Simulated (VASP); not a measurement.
Here is a VASP 6.6.1 calculation.

File INCAR:

```
  PREC = Accurate
  ENCUT = 600
  EDIFF = 1E-6
  ISMEAR = 0
  SIGMA = 0.2
  LREAL = F
  LASPH = T
  NELM = 120
  ALGO = Normal
  ISIF = 2
  LWAVE = F
  LCHARG = F
  GGA = PE
  NBANDS = 15
  GGA_COMPAT = F
```

Contents of KPOINTS:

```
regular mesh
0
Gamma
  4 4 4
```

File POSCAR:

```
Mg4S
1.0
   -3.0889276440      3.0889276440      3.0889276440
    3.0889276440     -3.0889276440      3.0889276440
    3.0889276440      3.0889276440     -3.0889276440
Mg S
4 1
Direct
    0.5000000000      0.5000000000      0.5000000000
    0.5000000000      0.0000000000      0.0000000000
    0.0000000000      0.0000000000      0.5000000000
    0.0000000000      0.5000000000      0.0000000000
    0.0000000000      0.0000000000      0.0000000000
```

Potentials or basis: VASP PAW PBE potentials, release 64 (Mg, S).

Launch:

```sh
$ cat potpaw_PBE.64/Mg/POTCAR potpaw_PBE.64/S/POTCAR > POTCAR
$ mpirun -np 1 vasp_std > vasp.out
```

**Question.** Estimate the band gap on the k mesh.

**Answer.** Zero (bands 7 and 8 overlap by 0.98 eV).

**Question.** Predict the pressure.

**Answer.** 0.5 GPa.

The PBE single point behind this (5 atoms in its input) took 38 s (wall time) on one MPI rank of Intel Xeon 8481C. The host was shared with other jobs, which can slow a run.
